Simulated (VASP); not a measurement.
# PC (I4mm) in VASP: relaxation of cell and atoms with PBE

Aim: the relaxation of cell and atoms of PC with PBE.

All numbers are computed with VASP 6.6.1; they aren't measurements. Logs are shortened: lines on timing, memory, paths and dates and some standing lists are left out, and cuts for length are marked.

## (1) The cell of the first run

It takes space group I4mm (No. 107, tetragonal). The conventional cell has a = 3.392 Å, b = 3.392 Å, c = 5.325 Å, α = 90.00°, β = 90.00°, γ = 90.00°. Within 2.9 Å of P (site symmetry 4mm) lie 5 C at 2.20 to 2.44 Å. Within 2.9 Å of C (site symmetry 4mm) lie 5 P at 2.20 to 2.44 Å.

The cell was generated, and may not be a known phase.

## (2) Relaxation of cell and atoms, PBE

Input file INCAR:

```
PREC = Accurate
ENCUT = 600
EDIFF = 1E-7
ISMEAR = 0
SIGMA = 0.2
LREAL = F
LASPH = T
NELM = 120
ALGO = Normal
ISIF = 3
LWAVE = F
LCHARG = F
GGA = PE
IBRION = 2
NSW = 36
EDIFFG = -0.08
GGA_COMPAT = F
NELMIN = 4
```

Input file KPOINTS:

```
Automatic mesh
0
Gamma
  8 8 8
```

Input file POSCAR:

```
PC
1.0
   -1.6959752300      1.6959752300      2.6624299800
    1.6959752300     -1.6959752300      2.6624299800
    1.6959752300      1.6959752300     -2.6624299800
P C
1 1
Direct
    0.0000000000      0.0000000000      0.0000000000
    0.4140000000      0.4140000000      0.0000000000
```

Potentials or basis: VASP PAW PBE potentials, release 64 (P, C).

On the command line:

```
$ cat potpaw_PBE.64/P/POTCAR potpaw_PBE.64/C/POTCAR > POTCAR
$ mpirun -np 1 vasp_std > vasp.out
```

OUTCAR:

```text
PREC = Accurate
   ENCUT = 600
   EDIFF = 1E-7
   ISMEAR = 0
   LREAL = F
   LASPH = T
   NELM = 120
   ISIF = 3
   GGA = PE
   IBRION = 2
   NSW = 36
   EDIFFG = -0.08
   NELMIN = 4

 ion  position               nearest neighbor table
   1  0.000  0.000  0.000-   2 2.20   2 2.44   2 2.44   2 2.44   2 2.44
   2  0.414  0.414  0.000-   1 2.20   1 2.44   1 2.44   1 2.44   1 2.44

  LATTYP: Found a body centered tetragonal cell.
 ALAT       =     3.3919504600
 C/A-ratio  =     1.5698519253

  Lattice vectors:

 A1 = (  -1.6959752300,   1.6959752300,   2.6624299800)
 A2 = (   1.6959752300,  -1.6959752300,   2.6624299800)
 A3 = (   1.6959752300,   1.6959752300,  -2.6624299800)

Analysis of symmetry for initial positions (statically):
=====================================================================
 Subroutine PRICEL returns:
 Original cell was already a primitive cell.

 Routine SETGRP: Setting up the symmetry group for a
 body centered tetragonal supercell.

 Subroutine GETGRP returns: Found  8 space group operations
 (whereof  8 operations were pure point group operations)
 out of a pool of 16 trial point group operations.

The static configuration has the point symmetry C_4v.

Analysis of symmetry for dynamics (positions and initial velocities):
=====================================================================
 Subroutine PRICEL returns:
 Original cell was already a primitive cell.

 Routine SETGRP: Setting up the symmetry group for a
 body centered tetragonal supercell.

 Subroutine GETGRP returns: Found  8 space group operations
 (whereof  8 operations were pure point group operations)
 out of a pool of 16 trial point group operations.

The dynamic configuration has the point symmetry C_4v.

 Subroutine INISYM returns: Found  8 space group operations
 (whereof  8 operations are pure point group operations),
 and found     1 'primitive' translations

----------------------------------------------------------------------------------------

                                     Primitive cell

  volume of cell :      30.6321

  direct lattice vectors                    reciprocal lattice vectors
    -1.695975230  1.695975230  2.662429980     0.000000000  0.294815627  0.187798366
     1.695975230 -1.695975230  2.662429980     0.294815627  0.000000000  0.187798366
     1.695975230  1.695975230 -2.662429980     0.294815627  0.294815627  0.000000000

  length of vectors
     3.583461645  3.583461645  3.583461645     0.349548966  0.349548966  0.416932257

  position of ions in fractional coordinates (direct lattice)
     0.000000000  0.000000000  0.000000000
     0.414000000  0.414000000  0.000000000

  ion indices of the primitive-cell ions
   primitive index   ion index
                 1           1
                 2           2

----------------------------------------------------------------------------------------

 KPOINTS: Automatic mesh

Automatic generation of k-mesh.
 Grid dimensions read from file:
 generate k-points for:    8    8    8

 Generating k-lattice:

  Cartesian coordinates                     Fractional coordinates (reciprocal lattice)
     0.000000000  0.036851953  0.023474796     0.125000000 -0.000000000  0.000000000
     0.036851953  0.000000000  0.023474796    -0.000000000  0.125000000  0.000000000
     0.036851953  0.036851953  0.000000000     0.000000000  0.000000000  0.125000000

  Length of vectors
     0.043693621  0.043693621  0.052116532

  Shift w.r.t. Gamma in fractional coordinates (k-lattice)
     0.000000000  0.000000000  0.000000000

 Subroutine IBZKPT returns following result:
 ===========================================

 Found     59 irreducible k-points:

 Following reciprocal coordinates:
            Coordinates               Weight
  0.000000  0.000000  0.000000      1.000000
  0.125000  0.000000  0.000000      8.000000
  0.250000  0.000000  0.000000      8.000000
  0.375000  0.000000  0.000000      8.000000
  0.500000  0.000000  0.000000      4.000000
  0.125000  0.125000  0.000000      8.000000
[... 16 lines left out ...]
  0.250000  0.125000  0.125000     16.000000
  0.375000  0.125000  0.125000      8.000000
 [... further k-points ...]
   k-points           NKPTS =     59   k-points in BZ     NKDIM =     59   number of bands    NBANDS=      8
   number of dos      NEDOS =    301   number of ions     NIONS =      2
   total plane-waves  NPLWV =  27000
   dimension x,y,z NGX =    30 NGY =   30 NGZ =   30
   dimension x,y,z NGXF=    60 NGYF=   60 NGZF=   60
   ions per type =               1   1
   NGX,Y,Z   is equivalent  to a cutoff of  13.92, 13.92, 13.92 a.u.
   NGXF,Y,Z  is equivalent  to a cutoff of  27.84, 27.84, 27.84 a.u.
 SYSTEM =  unknown system
   PREC   = accura    normal or accurate (medium, high low for compatibility)
   ISTART =      0    job   : 0-new  1-cont  2-samecut
   ICHARG =      2    charge: 1-file 2-atom 10-const
   ISPIN  =      1    spin polarized calculation?
   LNONCOLLINEAR =      F non collinear calculations
   LSORBIT =      F    spin-orbit coupling
   LASPH  =      T    aspherical Exc in radial PAW
   ENCUT  =  600.0 eV  44.10 Ry    6.64 a.u.   7.16  7.16  7.16*2*pi/ulx,y,z
   NELM   =    120;   NELMIN=  4; NELMDL= -5     # of ELM steps
   EDIFF  = 0.1E-06   stopping-criterion for ELM
   LREAL  =      F    real-space projection
   EDIFFG = -.8E-01   stopping-criterion for IOM
   NSW    =     36    number of steps for IOM
   IBRION =      2    ionic relax: 0-MD 1-quasi-New 2-CG
   NFREE  =      1    steps in history (QN), initial steepest desc. (CG)
   ISIF   =      3    stress and relaxation
   ISYM   =      2    0-nonsym 1-usesym 2-fastsym
   POTIM  = 0.5000    time-step for ionic-motion
   TEBEG  =    0.0;   TEEND  =   0.0 temperature during run
   PSTRESS=    0.0 pullay stress
   NELECT =       9.0000    total number of electrons
   NUPDOWN=      -1.0000    fix difference up-down
   EMIN   =  10.00;   EMAX   =-10.00  energy-range for DOS
   EFERMI =   0.00;   METHOD = LEGACY
   ISMEAR =     0;   SIGMA  =   0.20  broadening in eV -4-tet -1-fermi 0-gaus
   EFERMI_NEDOS =   21; number of points for ismear=-14 and -15
   IALGO  =     38    algorithm
   IMIX   =      4    mixing-type and parameters
     AMIX     =   0.40;   BMIX     =  1.00
     AMIX_MAG =   1.60;   BMIX_MAG =  1.00
  volume/ion in A,a.u.               =      15.32       103.36
  Fermi-wavevector in a.u.,A,eV,Ry     =   1.088337  2.056658 16.115784  1.184477
  Thomas-Fermi vector in A             =   2.224516
   LORBIT       =      0    0 simple, 1 ext, 2 COOP (PROOUT), +10 PAW based schemes
   GGA     = PE    functional components
   LHFCALC =     F    Hartree Fock is set to
   AEXX    =    0.0000 exact exchange contribution
   IVDW    =     0    specifies the selected vdW correction
   LEPSILON=     F    determine dielectric tensor
   LRPA    =     F    only Hartree local field effects (RPA)
 conjugate gradient relaxation of ions
 non-spin polarized calculation
 Gauss-broadening in eV      SIGMA  =   0.20
  energy-cutoff  :      600.00
  volume of cell :       30.63
 maximum number of plane-waves:      1046
 NGX is ok and might be reduce to    30

--------------------------------------- Ionic step        1  -------------------------------------------

 number of electron       9.0000000 magnetization

 Free energy of the ion-electron system (eV)
  ---------------------------------------------------
  ext. energy  EPLUGINS =         0.00000000
  ---------------------------------------------------
  free energy    TOTEN  =       -10.61712933 eV

  energy without entropy =      -10.60158846  energy(sigma->0) =      -10.60935890

 E-fermi :   4.5270     XC(G=0): -10.1516

 val. band max:        4.4433957135   @ k =  -0.2500   0.2500   0.0000
 cond. band min:       4.5353633387   @ k =  -0.2500   0.2500   0.1250
 fundamental gap:      0.0919676252
 Fermi energy:         4.5270063151

 k-point     1 :       0.0000    0.0000    0.0000
  band No.  band energies     occupation
      1      -9.3588      2.00000
      2       1.6502      2.00000
      3       3.5755      2.00000
      4       3.6688      2.00000
      5       3.6688      2.00000
      6       8.1816      0.00000
      7       8.5935      0.00000
      8       8.5935      0.00000
[... 243 lines left out ...]
 k-point    24 :       0.3750    0.1250    0.1250
  band No.  band energies     occupation
      1      -5.9803      2.00000
      2      -4.2370      2.00000
      3       1.2420      2.00000
      4       1.8703      2.00000
      5       3.6265      2.00000
      6       6.7863      0.00000
      7       9.4221      0.00000
      8       9.6627      0.00000

 [... further k-points ...]

------------------------ aborting loop because EDIFF is reached ----------------------------------------

  FORCE on cell =-STRESS in cart. coord.  units (eV):
  Direction    XX          YY          ZZ          XY          YZ          ZX
  --------------------------------------------------------------------------------------
  -------------------------------------------------------------------------------------
  Total       -6.3627552     -6.3627552     -5.9090810      0.0000000      0.0000000      0.0000000
  in kB     -332.7963874   -332.7963874   -309.0674951      0.0000000      0.0000000      0.0000000
  external PRESSURE =    -324.8867566 kB  Pullay stress =       0.0000000 kB
[... 165 lines left out ...]
  energy  without entropy=      -12.5953331627  energy(sigma->0) =      -12.60136999

--------------------------------------- Ionic step        6  -------------------------------------------

 number of electron       9.0000000 magnetization

 Free energy of the ion-electron system (eV)
  ---------------------------------------------------
  ext. energy  EPLUGINS =         0.00000000
  ---------------------------------------------------
  free energy    TOTEN  =       -12.61117478 eV

  energy without entropy =      -12.60013252  energy(sigma->0) =      -12.60565365

 E-fermi :  11.5007     XC(G=0): -12.3288

 val. band max:       11.4854591976   @ k =  -0.3750   0.1250   0.0000
 cond. band min:      11.5128294284   @ k =  -0.3750  -0.3750   0.2500
 fundamental gap:      0.0273702307
 Fermi energy:        11.5007125153

 k-point     1 :       0.0000    0.0000    0.0000
  band No.  band energies     occupation
      1      -8.0749      2.00000
      2       8.8500      2.00000
      3       9.2284      2.00000
      4       9.2284      2.00000
      5      12.9752      0.00000
      6      16.4573      0.00000
      7      16.4573      0.00000
      8      16.4826      0.00000
[... 243 lines left out ...]
 k-point    24 :       0.3750    0.1250    0.1250
  band No.  band energies     occupation
      1      -2.5432      2.00000
      2      -0.6815      2.00000
      3       5.2204      2.00000
      4       6.9246      2.00000
      5       9.5227      2.00000
      6      13.8149      0.00000
      7      18.5487      0.00000
      8      18.8572      0.00000

 [... further k-points ...]

------------------------ aborting loop because EDIFF is reached ----------------------------------------

  FORCE on cell =-STRESS in cart. coord.  units (eV):
  Direction    XX          YY          ZZ          XY          YZ          ZX
  --------------------------------------------------------------------------------------
  -------------------------------------------------------------------------------------
  Total        0.0241925      0.0241925      0.0065321      0.0000000     -0.0000000      0.0000000
  in kB        2.0645064      2.0645064      0.5574254      0.0000000     -0.0000000      0.0000000
  external PRESSURE =       1.5621460 kB  Pullay stress =       0.0000000 kB
[... 17 lines left out ...]
  FREE ENERGIE OF THE ION-ELECTRON SYSTEM (eV)
  ---------------------------------------------------
  free  energy   TOTEN  =       -12.6111747807 eV

  energy  without entropy=      -12.6001325221  energy(sigma->0) =      -12.60565365

 reached required accuracy - stopping structural energy minimisation
```

Run time: 74 s. Hardware: 1 thread of Intel Xeon 8481C, shared host; peak memory 0.18 GiB.

What came out:

* Free energy: -12.6112 eV
* Relaxed volume: 9.39 Å³/atom
* Relaxed cell: a = 3.057 Å, b = 3.057 Å, c = 3.057 Å, α = 124.14°, β = 124.14°, γ = 82.97°
* Space group after relaxing (to 0.1 Å): I4mm (No. 107)
* Energy gained by relaxing: 997.0 meV/atom
* Ionic steps: 6
* Pressure after relaxing: 0.2 GPa
* Largest force after relaxing: 0.006 eV/Å
* Band gap on the k mesh: zero (an odd number of electrons rules out a gap without spin polarisation)

Forces in eV/Å, atoms in the order of the input:
```
P    0.000  0.000 -0.006
C    0.000  0.000  0.006
```

Stress tensor (GPa, compression positive):
```
0.21 0.00 0.00
0.00 0.21 0.00
0.00 0.00 0.06
```

Step by step:
```
step  energy change (eV)  largest force (eV/Å)  pressure (GPa)  volume (Å³)
   1              0.0000                1.4808          -32.49        30.63
   2             -1.9280                1.6034            3.66        18.82
   3             -1.9399                1.2201           -2.97        19.41
   4             -1.9611                0.5702            3.82        18.39
   5             -1.9903                0.1253           -0.18        18.84
   6             -1.9940                0.0063            0.16        18.77
```

Final structure:
```cif
data_structure
_symmetry_space_group_name_H-M 'P 1'
_symmetry_Int_Tables_number 1
_cell_length_a 3.0566
_cell_length_b 3.0566
_cell_length_c 3.0566
_cell_angle_alpha 124.139
_cell_angle_beta 124.139
_cell_angle_gamma 82.970
_cell_volume 18.77
loop_
_atom_site_label
_atom_site_type_symbol
_atom_site_fract_x
_atom_site_fract_y
_atom_site_fract_z
_atom_site_occupancy
P1 P 0.00436 0.00436 0.00000 1
C1 C 0.40964 0.40964 0.00000 1
```

Levels at points of the mesh, in eV from the Fermi level:
```
           k point  band 3  band 4  band 5  band 6  band 7  band 8
(0.00, 0.00, 0.00)   -2.27   -2.27    1.47    4.96    4.96    4.98
(0.50, 0.00, 0.00)   -4.37   -1.83    1.32    1.94    3.25    4.96
(0.50, 0.50, 0.00)   -6.84   -6.81   -5.31    0.24    8.41   10.86
(0.50, 0.50, 0.50)   -5.33   -5.33   -3.10    2.54   10.09   10.31
```

Caveat: the volume moved by over 15 % at a fixed basis, so the end points are rough; this functional lacks dispersion, which holds the molecules together, so the pressure and a relaxed volume are unreliable; an odd number of electrons without spin polarisation forces a metal; a magnetic or distorted state may lie lower.

The gap in the log of VASP goes by the Fermi energy; the results here count the filled bands.